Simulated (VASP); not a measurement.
# Hf2Br (P-3m1) in VASP: further runs

The runs below take Hf2Br through single point, with PBE.

Program: VASP 6.6.1. These are calculated values, not measurements. Logs are shortened: lines on timing, memory, paths and dates and some standing lists are left out, and cuts for length are marked.

## 1. The cell of the first run

Symmetry: P-3m1, No. 164, trigonal system. Conventional cell: a = 3.352 Å, b = 3.352 Å, c = 15.312 Å, α = 90.00°, β = 90.00°, γ = 120.00°. Hf (site symmetry 3m) has 3 Br at 2.75 Å and 9 Hf at 3.08 to 3.35 Å within 3.6 Å. Hf (site symmetry 3m) has 12 Hf at 3.08 to 3.35 Å within 4.1 Å. Within 3.6 Å of Br (site symmetry 3m) lie 3 Hf at 2.75 Å and 6 Br at 3.35 Å.

## 2. Single point, PBE

INCAR reads:

```
PREC = Accurate
ENCUT = 500
EDIFF = 1E-6
ISMEAR = 0
SIGMA = 0.2
LREAL = False
LASPH = True
NELM = 120
ALGO = Normal
ISIF = 2
LWAVE = False
LCHARG = False
GGA = PE
NBANDS = 36
GGA_COMPAT = False
```

KPOINTS reads:

```
regular mesh
0
Gamma
  6 6 2
```

POSCAR reads:

```
Hf2Br
1.0
    3.3523866628      0.0000000000      0.0000000000
   -1.6761933314      2.9032520133      0.0000000000
    0.0000000000      0.0000000000     15.3116577034
Hf Br
4 2
Direct
    0.0000000000      0.0000000000      0.2424822277
    0.3333333333      0.6666666667      0.0858775439
    0.0000000000      0.0000000000      0.7575177723
    0.6666666667      0.3333333333      0.9141224561
    0.6666666667      0.3333333333      0.3700717120
    0.3333333333      0.6666666667      0.6299282880
```

Potentials or basis: VASP PAW PBE potentials, release 64 (Hf_pv, Br).

Launch:

```
> cat potpaw_PBE.64/Hf_pv/POTCAR potpaw_PBE.64/Br/POTCAR > POTCAR
> mpirun -np 1 vasp_std > vasp.out
```

OUTCAR:

```text
PREC = Accurate
   ENCUT = 500
   EDIFF = 1E-6
   ISMEAR = 0
   LREAL = False
   LASPH = True
   NELM = 120
   ISIF = 2
   GGA = PE

 ion  position               nearest neighbor table
   1  0.000  0.000  0.242-   5 2.75   5 2.75   5 2.75   2 3.08   2 3.08   2 3.08
   2  0.333  0.667  0.086-   1 3.08   1 3.08   1 3.08   4 3.27   4 3.27   4 3.27
   3  0.000  0.000  0.758-   6 2.75   6 2.75   6 2.75   4 3.08   4 3.08   4 3.08
   4  0.667  0.333  0.914-   3 3.08   3 3.08   3 3.08   2 3.27   2 3.27   2 3.27
   5  0.667  0.333  0.370-   1 2.75   1 2.75   1 2.75
   6  0.333  0.667  0.630-   3 2.75   3 2.75   3 2.75

  LATTYP: Found a hexagonal cell.
 ALAT       =     3.3523866628
 C/A-ratio  =     4.5673901144

  Lattice vectors:

 A1 = (   3.3523866628,   0.0000000000,   0.0000000000)
 A2 = (  -1.6761933314,   2.9032520133,   0.0000000000)
 A3 = (   0.0000000000,   0.0000000000,  15.3116577034)

Analysis of symmetry for initial positions (statically):
=====================================================================
 Subroutine PRICEL returns:
 Original cell was already a primitive cell.

 Routine SETGRP: Setting up the symmetry group for a
 hexagonal supercell.

 Subroutine GETGRP returns: Found 12 space group operations
 (whereof 12 operations were pure point group operations)
 out of a pool of 24 trial point group operations.

The static configuration has the point symmetry D_3d.

Analysis of symmetry for dynamics (positions and initial velocities):
=====================================================================
 Subroutine PRICEL returns:
 Original cell was already a primitive cell.

 Routine SETGRP: Setting up the symmetry group for a
 hexagonal supercell.

 Subroutine GETGRP returns: Found 12 space group operations
 (whereof 12 operations were pure point group operations)
 out of a pool of 24 trial point group operations.

The dynamic configuration has the point symmetry D_3d.

 Subroutine INISYM returns: Found 12 space group operations
 (whereof 12 operations are pure point group operations),
 and found     1 'primitive' translations

[... 85 lines left out ...]
   ISPIN  =      1    spin polarized calculation?
   LNONCOLLINEAR =      F non collinear calculations
   LSORBIT =      F    spin-orbit coupling
   LASPH  =      T    aspherical Exc in radial PAW
   ENCUT  =  500.0 eV  36.75 Ry    6.06 a.u.   6.11  6.11 27.92*2*pi/ulx,y,z
   NELM   =    120;   NELMIN=  2; NELMDL= -5     # of ELM steps
   EDIFF  = 0.1E-05   stopping-criterion for ELM
   LREAL  =      F    real-space projection
   EDIFFG = 0.1E-04   stopping-criterion for IOM
   NSW    =      0    number of steps for IOM
   IBRION =     -1    ionic relax: 0-MD 1-quasi-New 2-CG
   NFREE  =      0    steps in history (QN), initial steepest desc. (CG)
   ISIF   =      2    stress and relaxation
   ISYM   =      2    0-nonsym 1-usesym 2-fastsym
   POTIM  = 0.5000    time-step for ionic-motion
   TEBEG  =    0.0;   TEEND  =   0.0 temperature during run
   PSTRESS=    0.0 pullay stress
   NELECT =      54.0000    total number of electrons
   NUPDOWN=      -1.0000    fix difference up-down
   EMIN   =  10.00;   EMAX   =-10.00  energy-range for DOS
   EFERMI =   0.00;   METHOD = LEGACY
   ISMEAR =     0;   SIGMA  =   0.20  broadening in eV -4-tet -1-fermi 0-gaus
   EFERMI_NEDOS =   21; number of points for ismear=-14 and -15
   IALGO  =     38    algorithm
   IMIX   =      4    mixing-type and parameters
     AMIX     =   0.40;   BMIX     =  1.00
     AMIX_MAG =   1.60;   BMIX_MAG =  1.00
  volume/ion in A,a.u.               =      24.84       167.61
  Fermi-wavevector in a.u.,A,eV,Ry     =   1.167130  2.205555 18.533739  1.362191
  Thomas-Fermi vector in A             =   2.303634
   LORBIT       =      0    0 simple, 1 ext, 2 COOP (PROOUT), +10 PAW based schemes
   GGA     = PE    functional components
   LHFCALC =     F    Hartree Fock is set to
   AEXX    =    0.0000 exact exchange contribution
   IVDW    =     0    specifies the selected vdW correction
   LEPSILON=     F    determine dielectric tensor
   LRPA    =     F    only Hartree local field effects (RPA)
 non-spin polarized calculation
 Gauss-broadening in eV      SIGMA  =   0.20
  energy-cutoff  :      500.00
  volume of cell :      149.03
 maximum number of plane-waves:      3846
   NGX = 13   NGY = 13   NGZ = 55

 number of electron      54.0000013 magnetization

 Free energy of the ion-electron system (eV)
  ---------------------------------------------------
  ext. energy  EPLUGINS =         0.00000000
  ---------------------------------------------------
  free energy    TOTEN  =       -46.32439935 eV

  energy without entropy =      -46.24047924  energy(sigma->0) =      -46.28243930

 E-fermi :   4.3708     XC(G=0): -10.1251

 val. band max:        4.2603605996   @ k =   0.3333   0.3333   0.5000
 cond. band min:       4.4448047173   @ k =   0.3333   0.1667   0.0000
 fundamental gap:      0.1844441178
 Fermi energy:         4.3708178104

 k-point     1 :       0.0000    0.0000    0.0000
  band No.  band energies     occupation
      1     -26.9594      2.00000
      2     -26.9330      2.00000
      3     -26.5573      2.00000
      4     -26.5573      2.00000
      5     -26.5570      2.00000
      6     -26.5570      2.00000
[... 535 lines left out ...]
     35       8.2067      0.00000
     36       8.3636      0.00000

------------------------ aborting loop because EDIFF is reached ----------------------------------------

  FORCE on cell =-STRESS in cart. coord.  units (eV):
  Direction    XX          YY          ZZ          XY          YZ          ZX
  --------------------------------------------------------------------------------------
  -------------------------------------------------------------------------------------
  Total       -0.1384416     -0.1384416     -0.3481703      0.0000000      0.0000000     -0.0000000
  in kB       -1.4883876     -1.4883876     -3.7431845      0.0000000      0.0000000     -0.0000000
  external PRESSURE =      -2.2399866 kB  Pullay stress =       0.0000000 kB

 VOLUME and BASIS-vectors are now :
 -----------------------------------------------------------------------------
  energy-cutoff  :      500.00
  volume of cell :      149.03
      direct lattice vectors                 reciprocal lattice vectors
     3.352386663  0.000000000  0.000000000     0.298294946  0.172220668  0.000000000
    -1.676193331  2.903252013  0.000000000     0.000000000  0.344441335  0.000000000
     0.000000000  0.000000000 15.311657703     0.000000000  0.000000000  0.065309715

 POSITION                                       TOTAL-FORCE (eV/Angst)
 -----------------------------------------------------------------------------------
      0.00000      0.00000      3.71280         0.000000     -0.000000     -0.019917
     -0.00000      1.93550      1.31493         0.000000     -0.000000      0.048941
      0.00000      0.00000     11.59885         0.000000      0.000000      0.019917
      1.67619      0.96775     13.99673        -0.000000      0.000000     -0.048941
      1.67619      0.96775      5.66641        -0.000000     -0.000000     -0.051810
     -0.00000      1.93550      9.64525         0.000000      0.000000      0.051810
 -----------------------------------------------------------------------------------
    total drift:                                0.000000      0.000000      0.000000

  FREE ENERGIE OF THE ION-ELECTRON SYSTEM (eV)
  ---------------------------------------------------
  free  energy   TOTEN  =       -46.3243993523 eV

  energy  without entropy=      -46.2404792406  energy(sigma->0) =      -46.28243930
```

stdout:

```text
POSCAR found type information on POSCAR HfBr
 POSCAR found :  2 types and       6 ions
 scaLAPACK will be used
 LDA part: xc-table for (Slater+PW92), standard interpolation
 POSCAR, INCAR and KPOINTS ok, starting setup
 FFT: planning ... GRIDC
 FFT: planning ... GRID_SOFT
 FFT: planning ... GRID
 WAVECAR not read
 entering main loop
```

Wall time 73 s (1 thread of Intel Xeon (Emerald Rapids), shared host); peak memory 0.26 GiB.

Results:

```
Free energy            : -46.3244 eV
Pressure               : -0.2 GPa
Largest force          : 0.052 eV/Å
Band gap on the k mesh : zero (bands 27 and 28 overlap by 1.07 eV)
```

Forces on the atoms (eV/Å):
```
Hf   0.000  0.000 -0.020
Hf   0.000  0.000  0.049
Hf   0.000  0.000  0.020
Hf   0.000  0.000 -0.049
Br   0.000  0.000 -0.052
Br   0.000  0.000  0.052
```

Stress tensor (GPa, compression positive):
```
-0.15  0.00  0.00
 0.00 -0.15  0.00
 0.00  0.00 -0.37
```

Caveat: the k points lie up to 0.36 Å⁻¹ apart, too coarse for converged energies and pressures of a metal; spin-orbit coupling is left out, which moves the levels of the heavy elements; this functional lacks dispersion, which binds layers or chains, so the pressure and a relaxed spacing across them are unreliable.

## 3. Single point, PBE

INCAR reads:

```
SYSTEM = Hf2Br
PREC = Accurate
ENCUT = 500
EDIFF = 1E-6
ISMEAR = 0
SIGMA = 0.1
LREAL = .FALSE.
LASPH = .TRUE.
NELM = 120
ALGO = Normal
ISIF = 2
LWAVE = .FALSE.
LCHARG = .FALSE.
GGA = PE
NBANDS = 36
GGA_COMPAT = .FALSE.
```

KPOINTS reads:

```
Automatic mesh
0
G
  6 6 1
  0 0 0
```

POSCAR is that of step 2.

Potentials or basis: VASP PAW PBE potentials, release 64 (Hf_pv, Br).

Launch:

```
> cat potpaw_PBE.64/Hf_pv/POTCAR potpaw_PBE.64/Br/POTCAR > POTCAR
> mpirun -np 1 vasp_std > vasp.out
```

Run time: 48 s. Hardware: 1 thread of Intel Xeon 8481C, shared host; peak memory 0.25 GiB.

It converged, with:

```
Free energy            : -46.2877 eV
Pressure               : -0.2 GPa
Largest force          : 0.057 eV/Å
Band gap on the k mesh : zero (bands 27 and 28 overlap by 1.06 eV)
```

Forces on the atoms (eV/Å):
```
Hf   0.000  0.000 -0.015
Hf   0.000  0.000  0.037
Hf   0.000  0.000  0.015
Hf   0.000  0.000 -0.037
Br   0.000  0.000 -0.057
Br   0.000  0.000  0.057
```

Stress tensor (GPa, compression positive):
```
-0.15  0.00  0.00
 0.00 -0.15  0.00
 0.00  0.00 -0.35
```

Levels at points of the mesh, in eV from the Fermi level:
| k point | band 25 | band 26 | band 27 | band 28 | band 29 | band 30 |
| --- | --- | --- | --- | --- | --- | --- |
| (0.00, 0.00, 0.00) | 0.12 | 0.79 | 0.79 | 0.83 | 1.00 | 1.00 |
| (0.50, 0.00, 0.00) | -1.71 | -1.10 | -0.32 | 0.39 | 0.93 | 0.93 |

Caveat: the k points lie up to 0.41 Å⁻¹ apart, too coarse for converged energies and pressures of a metal; spin-orbit coupling is left out, which moves the levels of the heavy elements; this functional lacks dispersion, which binds layers or chains, so the pressure and a relaxed spacing across them are unreliable.

The gap in the log of VASP goes by the Fermi energy; the results here count the filled bands.